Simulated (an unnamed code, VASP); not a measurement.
## CdS in VASP and in the unnamed code

```
CELL_PARAMETERS angstrom
-2.09858 -3.63485 0.00000
2.09858 -3.63485 0.00000
0.00000 -4.24066 13.65546
ATOMIC_POSITIONS crystal
Cd 0.13827 0.13827 0.90583
Cd 0.42993 0.42993 0.40583
Cd 0.24243 0.24243 0.15583
Cd 0.95077 0.95077 0.65583
S 0.61173 0.61173 0.09417
S 0.32007 0.32007 0.59417
S 0.13257 0.13257 0.34417
S 0.84090 0.84090 0.84417
```

Alike in both runs: task single point; functional revPBE; k mesh 7 × 7 × 2; occupations gaussian, width 0.05 eV; no spin polarisation.

|  | VASP | unnamed code |
| --- | --- | --- |
| version | VASP 6.6.1 | unnamed code |
| potentials or method | VASP PAW PBE potentials, release 64 (Cd, S) | scalar-relativistic, plane waves, PAW |
| plane-wave cutoff (eV) | 500 | 420 |
| valence electrons in the cell | 72 | 104 |

```csv
,VASP,unnamed code,unnamed code less VASP
gap on the k mesh at the Fermi level (eV),0.64,0.64,0.000
pressure (GPa),1.3,1.0,-0.27
"traceless stress, the component that is largest in VASP (GPa)",1.01,1.05,+0.037
rms of the force components (eV/Å),0.136,0.132,-0.0041
```

VASP's potentials were made for PBE, not for revPBE. Atom by atom the forces differ by 0.007 eV/Å (rms over components). VASP's potentials hold 72 valence electrons a cell and the unnamed code's 104, so a difference there can come from the potentials and not from the codes.

Time and hardware:

- unnamed code: 16 s of wall time on 2 threads of an Arm Neoverse V2, started by `dft run input.yaml --threads 2 --pin off --max-ram 4096MiB --backend cpu --events-out ev --progress --plain --runs-dir out`.

Each time is that of a single run on a shared host, so it is rough. A time includes anything else that the run computed. The unnamed code was a development build.
